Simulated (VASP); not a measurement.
Sr, 1 atom in the cell. Symmetry: Fm-3m, No. 225, cubic system. Conventional cell: a = 5.793 Å, b = 5.793 Å, c = 5.793 Å, α = 90.00°, β = 90.00°, γ = 90.00°. Sr (site symmetry m-3m) has 12 Sr at 4.10 Å within 5.4 Å. 

| Property | Result |
| --- | --- |
| Program | VASP 6.6.1 |
| Task | single point |
| Functional | LDA |
| Potentials or basis | VASP PAW LDA potentials, release 64 (Sr_sv) |
| Cutoff | 520 eV |
| k mesh | 13 × 13 × 13 |
| Occupations | fermi-dirac, width 0.05 eV |
| Spin | no spin polarisation |
| Dipole correction | no |
| k mesh for the DOS | 20 × 20 × 20 |
| Occupations for the DOS | tetrahedron |
| Further INCAR settings | ALGO = Normal; EDIFF = 1e-07 |

Potentials or basis: VASP PAW LDA potentials, release 64 (Sr_sv).

Run with:

```bash
$ cat potpaw_LDA.64/Sr_sv/POTCAR > POTCAR
$ cp INCAR.step1 INCAR
$ cp KPOINTS.step1 KPOINTS
$ mpirun -np 1 vasp_std > vasp.out
$ cp INCAR.step2 INCAR
$ cp KPOINTS.step2 KPOINTS
$ mpirun -np 1 vasp_std > vasp.out
```

Hardware: 1 thread of Oxide Virtual Turin-like Processor, with other jobs on the host.

Problem. Estimate the wall time of this run.

Solution. It took 97 s on 1 thread of Oxide Virtual Turin-like Processor, with other jobs on the host, peak memory 0.2 GiB. Counts: k points 256.
